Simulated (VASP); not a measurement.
# MgSe3 (P6/mmm) in VASP: notebook

Runs on MgSe3. Level: PBE. Tasks: single point, relaxation of cell and atoms.

Program: VASP 6.6.1. These are calculated values, not measurements. Logs are shortened: lines on timing, memory, paths and dates and some standing lists are left out, and cuts for length are marked.

### 1 The cell of the first run

Symmetry: P6/mmm, No. 191, hexagonal system. The conventional cell has a = 4.987 Å, b = 4.987 Å, c = 5.030 Å, α = 90.00°, β = 90.00°, γ = 120.00°. Within 3.3 Å of Mg (site symmetry 6/mmm) lie 8 Se at 2.51 to 2.88 Å. Within 3.9 Å of Se (site symmetry -6m2) lie 9 Se at 2.88 to 3.82 Å and 3 Mg at 2.88 Å. Within 3.3 Å of Se (site symmetry 6/mmm) lie 2 Mg at 2.51 Å.

The cell was generated, and may not be a known phase.

### 2 Single point, PBE

File INCAR:

```
SYSTEM = MgSe3
PREC = Accurate ; ENCUT = 520
EDIFF = 1E-6 ; ISMEAR = 0
SIGMA = 0.1 ; LREAL = .False.
LASPH = .True. ; NELM = 60
ALGO = Normal ; ISIF = 2
LWAVE = .False. ; LCHARG = .False.
GGA = PE ; NBANDS = 18
```

File KPOINTS:

```
Automatic mesh
0
Gamma
  6 6 4
  0 0 0
```

File POSCAR:

```
MgSe3
1.0
    4.9873233670      0.0000000000      0.0000000000
   -2.4936616835      4.3191487327      0.0000000000
    0.0000000000      0.0000000000      5.0299938956
Mg Se
1 3
Direct
    0.0000000000      0.0000000000      0.5000000000
    0.3333333333      0.6666666667      0.5000000000
    0.6666666667      0.3333333333      0.5000000000
    0.0000000000      0.0000000000      0.0000000000
```

Potentials or basis: VASP PAW PBE potentials, release 64 (Mg, Se).

The run is started by

```bash
$ cat potpaw_PBE.64/Mg/POTCAR potpaw_PBE.64/Se/POTCAR > POTCAR
$ mpirun -np 1 vasp_std > vasp.out
```

OUTCAR:

```text
SYSTEM = MgSe3
   PREC = Accurate
   ENCUT = 520
   EDIFF = 1E-6
   ISMEAR = 0
   LREAL = .False.
   LASPH = .True.
   NELM = 60
   ISIF = 2
   GGA = PE

 ion  position               nearest neighbor table
   1  0.000  0.000  0.500-   4 2.51   4 2.51   2 2.88   3 2.88   2 2.88   3 2.88   3 2.88   2 2.88

   2  0.333  0.667  0.500-   1 2.88   1 2.88   1 2.88
   3  0.667  0.333  0.500-   1 2.88   1 2.88   1 2.88
   4  0.000  0.000  0.000-   1 2.51   1 2.51

  LATTYP: Found a hexagonal cell.
 ALAT       =     4.9873233670
 C/A-ratio  =     1.0085557975

  Lattice vectors:

 A1 = (   4.9873233670,   0.0000000000,   0.0000000000)
 A2 = (  -2.4936616835,   4.3191487327,   0.0000000000)
 A3 = (   0.0000000000,   0.0000000000,   5.0299938956)

Analysis of symmetry for initial positions (statically):
=====================================================================
 Subroutine PRICEL returns:
 Original cell was already a primitive cell.

 Routine SETGRP: Setting up the symmetry group for a
 hexagonal supercell.

 Subroutine GETGRP returns: Found 24 space group operations
 (whereof 24 operations were pure point group operations)
 out of a pool of 24 trial point group operations.

The static configuration has the point symmetry D_6h.

Analysis of symmetry for dynamics (positions and initial velocities):
=====================================================================
 Subroutine PRICEL returns:
 Original cell was already a primitive cell.

 Routine SETGRP: Setting up the symmetry group for a
 hexagonal supercell.

 Subroutine GETGRP returns: Found 24 space group operations
 (whereof 24 operations were pure point group operations)
 out of a pool of 24 trial point group operations.

The dynamic configuration has the point symmetry D_6h.

 Subroutine INISYM returns: Found 24 space group operations
 (whereof 24 operations are pure point group operations),
 and found     1 'primitive' translations

----------------------------------------------------------------------------------------

                                     Primitive cell

  volume of cell :     108.3511

  direct lattice vectors                    reciprocal lattice vectors
     4.987323367  0.000000000  0.000000000     0.200508354  0.115763552  0.000000000
    -2.493661684  4.319148733  0.000000000     0.000000000  0.231527105  0.000000000
     0.000000000  0.000000000  5.029993896     0.000000000  0.000000000  0.198807398

  length of vectors
     4.987323367  4.987323367  5.029993896     0.231527105  0.231527105  0.198807398

  position of ions in fractional coordinates (direct lattice)
     0.000000000  0.000000000  0.500000000
     0.333333333  0.666666667  0.500000000
     0.666666667  0.333333333  0.500000000
     0.000000000  0.000000000  0.000000000

  ion indices of the primitive-cell ions
   primitive index   ion index
                 1           1
                 2           2
                 3           3
                 4           4

----------------------------------------------------------------------------------------

 KPOINTS: Automatic mesh

Automatic generation of k-mesh.
 Grid dimensions read from file:
 generate k-points for:    6    6    4

 Generating k-lattice:

  Cartesian coordinates                     Fractional coordinates (reciprocal lattice)
     0.033418059  0.019293925  0.000000000     0.166666667  0.000000000  0.000000000
     0.000000000  0.038587851  0.000000000     0.000000000  0.166666667  0.000000000
     0.000000000  0.000000000  0.049701850     0.000000000  0.000000000  0.250000000

  Length of vectors
     0.038587851  0.038587851  0.049701850

  Shift w.r.t. Gamma in fractional coordinates (k-lattice)
     0.000000000  0.000000000  0.000000000

 Subroutine IBZKPT returns following result:
 ===========================================

 Found     21 irreducible k-points:

 Following reciprocal coordinates:
            Coordinates               Weight
  0.000000  0.000000  0.000000      1.000000
  0.166667 -0.000000  0.000000      6.000000
  0.333333  0.000000  0.000000      6.000000
  0.500000 -0.000000  0.000000      3.000000
  0.166667  0.166667  0.000000      6.000000
  0.333333  0.166667  0.000000     12.000000
[... 13 lines left out ...]
  0.333333  0.166667  0.500000     12.000000
  0.333333  0.333333  0.500000      2.000000
   k-points           NKPTS =     21   k-points in BZ     NKDIM =     21   number of bands    NBANDS=     18
   number of dos      NEDOS =    301   number of ions     NIONS =      4
   total plane-waves  NPLWV =  64000
   dimension x,y,z NGX =    40 NGY =   40 NGZ =   40
   dimension x,y,z NGXF=    80 NGYF=   80 NGZF=   80
   ions per type =               1   3
   NGX,Y,Z   is equivalent  to a cutoff of  13.33, 13.33, 13.22 a.u.
   NGXF,Y,Z  is equivalent  to a cutoff of  26.67, 26.67, 26.44 a.u.
 SYSTEM =  MgSe3
   PREC   = accura    normal or accurate (medium, high low for compatibility)
   ISTART =      0    job   : 0-new  1-cont  2-samecut
   ICHARG =      2    charge: 1-file 2-atom 10-const
   ISPIN  =      1    spin polarized calculation?
   LNONCOLLINEAR =      F non collinear calculations
   LSORBIT =      F    spin-orbit coupling
   LASPH  =      T    aspherical Exc in radial PAW
   ENCUT  =  520.0 eV  38.22 Ry    6.18 a.u.   9.27  9.27  9.35*2*pi/ulx,y,z
   NELM   =     60;   NELMIN=  2; NELMDL= -5     # of ELM steps
   EDIFF  = 0.1E-05   stopping-criterion for ELM
   LREAL  =      F    real-space projection
   EDIFFG = 0.1E-04   stopping-criterion for IOM
   NSW    =      0    number of steps for IOM
   IBRION =     -1    ionic relax: 0-MD 1-quasi-New 2-CG
   NFREE  =      0    steps in history (QN), initial steepest desc. (CG)
   ISIF   =      2    stress and relaxation
   ISYM   =      2    0-nonsym 1-usesym 2-fastsym
   POTIM  = 0.5000    time-step for ionic-motion
   TEBEG  =    0.0;   TEEND  =   0.0 temperature during run
   PSTRESS=    0.0 pullay stress
   NELECT =      20.0000    total number of electrons
   NUPDOWN=      -1.0000    fix difference up-down
   EMIN   =  10.00;   EMAX   =-10.00  energy-range for DOS
   EFERMI =   0.00;   METHOD = LEGACY
   ISMEAR =     0;   SIGMA  =   0.10  broadening in eV -4-tet -1-fermi 0-gaus
   EFERMI_NEDOS =   21; number of points for ismear=-14 and -15
   IALGO  =     38    algorithm
   IMIX   =      4    mixing-type and parameters
     AMIX     =   0.40;   BMIX     =  1.00
     AMIX_MAG =   1.60;   BMIX_MAG =  1.00
  volume/ion in A,a.u.               =      27.09       182.80
  Fermi-wavevector in a.u.,A,eV,Ry     =   0.932124  1.761459 11.821497  0.868856
  Thomas-Fermi vector in A             =   2.058689
   LORBIT       =      0    0 simple, 1 ext, 2 COOP (PROOUT), +10 PAW based schemes
   GGA     = PE    functional components
   LHFCALC =     F    Hartree Fock is set to
   AEXX    =    0.0000 exact exchange contribution
   IVDW    =     0    specifies the selected vdW correction
   LEPSILON=     F    determine dielectric tensor
   LRPA    =     F    only Hartree local field effects (RPA)
 non-spin polarized calculation
 Gauss-broadening in eV      SIGMA  =   0.10
  energy-cutoff  :      520.00
  volume of cell :      108.35
 maximum number of plane-waves:      2959
 NGX is ok and might be reduce to    40

 number of electron      19.9999998 magnetization

 Free energy of the ion-electron system (eV)
  ---------------------------------------------------
  ext. energy  EPLUGINS =         0.00000000
  ---------------------------------------------------
  free energy    TOTEN  =       -11.57293271 eV

  energy without entropy =      -11.54676416  energy(sigma->0) =      -11.55984843

 E-fermi :   1.5141     XC(G=0):  -8.5580

 val. band max:        1.4925132088   @ k =   0.1667   0.1667   0.5000
 cond. band min:       1.5289374477   @ k =   0.1667  -0.0000   0.0000
 fundamental gap:      0.0364242389
 Fermi energy:         1.5140613739

 k-point     1 :       0.0000    0.0000    0.0000
  band No.  band energies     occupation
      1     -12.3792      2.00000
      2      -9.9920      2.00000
      3      -9.1545      2.00000
      4      -2.2510      2.00000
      5      -2.2510      2.00000
      6      -2.0412      2.00000
[... 10 lines left out ...]
     17      10.2909      0.00000
     18      10.2909      0.00000

 k-point     2 :       0.1667   -0.0000    0.0000
  band No.  band energies     occupation
      1     -12.2330      2.00000
      2     -10.0155      2.00000
      3      -9.4343      2.00000
      4      -2.5741      2.00000
      5      -2.2111      2.00000
      6      -1.8794      2.00000
[... 10 lines left out ...]
     17       9.6716      0.00000
     18      10.1198      0.00000

 k-point     3 :       0.3333    0.0000    0.0000
  band No.  band energies     occupation
      1     -11.8274      2.00000
      2     -10.2179      2.00000
      3      -9.9265      2.00000
      4      -2.9930      2.00000
      5      -2.1069      2.00000
      6      -1.4313      2.00000
[... 10 lines left out ...]
     17       9.2353      0.00000
     18       9.4960      0.00000

 k-point     4 :       0.5000   -0.0000    0.0000
  band No.  band energies     occupation
      1     -11.4412      2.00000
      2     -10.6706      2.00000
      3      -9.9943      2.00000
      4      -3.1518      2.00000
      5      -2.0286      2.00000
      6      -1.0110      2.00000
[... 10 lines left out ...]
     17       9.2179      0.00000
     18      10.5792      0.00000

 k-point     5 :       0.1667    0.1667    0.0000
  band No.  band energies     occupation
      1     -11.9539      2.00000
      2     -10.0615      2.00000
      3      -9.8886      2.00000
      4      -3.0130      2.00000
      5      -1.9229      2.00000
      6      -1.5727      2.00000
[... 10 lines left out ...]
     17       8.6680      0.00000
     18       9.1935      0.00000

 k-point     6 :       0.3333    0.1667    0.0000
  band No.  band energies     occupation
      1     -11.4764      2.00000
      2     -10.5414      2.00000
      3     -10.0943      2.00000
      4      -3.3333      2.00000
      5      -1.5516      2.00000
      6      -1.0781      2.00000
[... 10 lines left out ...]
     17       9.5082      0.00000
     18       9.6790      0.00000

 k-point     7 :       0.3333    0.3333    0.0000
  band No.  band energies     occupation
      1     -10.9943      2.00000
      2     -10.9943      2.00000
      3     -10.1956      2.00000
      4      -3.5130      2.00000
      5      -0.8507      2.00000
      6      -0.6244      2.00000
[... 10 lines left out ...]
     17       9.5097      0.00000
     18       9.9435      0.00000

 k-point     8 :       0.0000    0.0000    0.2500
  band No.  band energies     occupation
      1     -12.3212      2.00000
      2     -10.0711      2.00000
      3      -9.1481      2.00000
      4      -2.2328      2.00000
      5      -2.2328      2.00000
      6      -1.8669      2.00000
[... 10 lines left out ...]
     17       9.5981      0.00000
     18       9.5981      0.00000
[... 166 lines left out ...]
     17       9.1908      0.00000
     18       9.5557      0.00000

 k-point    17 :       0.3333    0.0000    0.5000
  band No.  band energies     occupation
      1     -11.7455      2.00000
      2     -10.1040      2.00000
      3     -10.0486      2.00000
      4      -2.9611      2.00000
      5      -2.8458      2.00000
      6      -1.3373      2.00000
[... 10 lines left out ...]
     17       9.2789      0.00000
     18       9.5265      0.00000

 k-point    18 :       0.5000   -0.0000    0.5000
  band No.  band energies     occupation
      1     -11.4150      2.00000
      2     -10.4931      2.00000
      3     -10.0866      2.00000
      4      -3.2162      2.00000
      5      -2.9931      2.00000
      6      -1.4210      2.00000
[... 10 lines left out ...]
     17       9.6855      0.00000
     18       9.9315      0.00000

 k-point    19 :       0.1667    0.1667    0.5000
  band No.  band energies     occupation
      1     -11.8599      2.00000
      2     -10.1126      2.00000
      3      -9.8714      2.00000
      4      -3.3465      2.00000
      5      -1.7130      2.00000
      6      -1.2942      2.00000
[... 10 lines left out ...]
     17       9.2181      0.00000
     18       9.7841      0.00000

 k-point    20 :       0.3333    0.1667    0.5000
  band No.  band energies     occupation
      1     -11.4264      2.00000
      2     -10.4716      2.00000
      3     -10.0867      2.00000
      4      -3.9087      2.00000
      5      -1.7319      2.00000
      6      -1.2976      2.00000
[... 10 lines left out ...]
     17       9.8020      0.00000
     18      10.6668      0.00000

 k-point    21 :       0.3333    0.3333    0.5000
  band No.  band energies     occupation
      1     -10.9705      2.00000
      2     -10.9705      2.00000
      3     -10.0780      2.00000
      4      -4.2716      2.00000
      5      -0.9173      2.00000
      6      -0.9173      2.00000
[... 10 lines left out ...]
     17      10.5299      0.00000
     18      11.1682      0.00000

------------------------ aborting loop because EDIFF is reached ----------------------------------------

  FORCE on cell =-STRESS in cart. coord.  units (eV):
  Direction    XX          YY          ZZ          XY          YZ          ZX
  --------------------------------------------------------------------------------------
  -------------------------------------------------------------------------------------
  Total       -0.2539172     -0.2539172     -0.2727755      0.0000000      0.0000000      0.0000000
  in kB       -3.7546508     -3.7546508     -4.0335065      0.0000000      0.0000000      0.0000000
  external PRESSURE =      -3.8476027 kB  Pullay stress =       0.0000000 kB

 VOLUME and BASIS-vectors are now :
 -----------------------------------------------------------------------------
  energy-cutoff  :      520.00
  volume of cell :      108.35
      direct lattice vectors                 reciprocal lattice vectors
     4.987323367  0.000000000  0.000000000     0.200508354  0.115763552  0.000000000
    -2.493661684  4.319148733  0.000000000     0.000000000  0.231527105  0.000000000
     0.000000000  0.000000000  5.029993896     0.000000000  0.000000000  0.198807398

 POSITION                                       TOTAL-FORCE (eV/Angst)
 -----------------------------------------------------------------------------------
      0.00000      0.00000      2.51500         0.000000      0.000000      0.000000
     -0.00000      2.87943      2.51500         0.000000     -0.000000      0.000000
      2.49366      1.43972      2.51500        -0.000000      0.000000      0.000000
      0.00000      0.00000      0.00000        -0.000000      0.000000      0.000000
 -----------------------------------------------------------------------------------
    total drift:                                0.000000      0.000000      0.000000

  FREE ENERGIE OF THE ION-ELECTRON SYSTEM (eV)
  ---------------------------------------------------
  free  energy   TOTEN  =       -11.5729327095 eV

  energy  without entropy=      -11.5467641589  energy(sigma->0) =      -11.55984843
```

Wall time 26 s (1 thread of Intel Xeon 6975P-C (Granite Rapids), shared host); peak memory 0.24 GiB.

What came out:

- Free energy: -11.5729 eV
- Pressure: -0.4 GPa
- Band gap on the k mesh: zero (bands 10 and 11 overlap by 1.12 eV)

(Part 1 of 3 ends here.)

The gap in the log of VASP goes by the Fermi energy; the results here count the filled bands.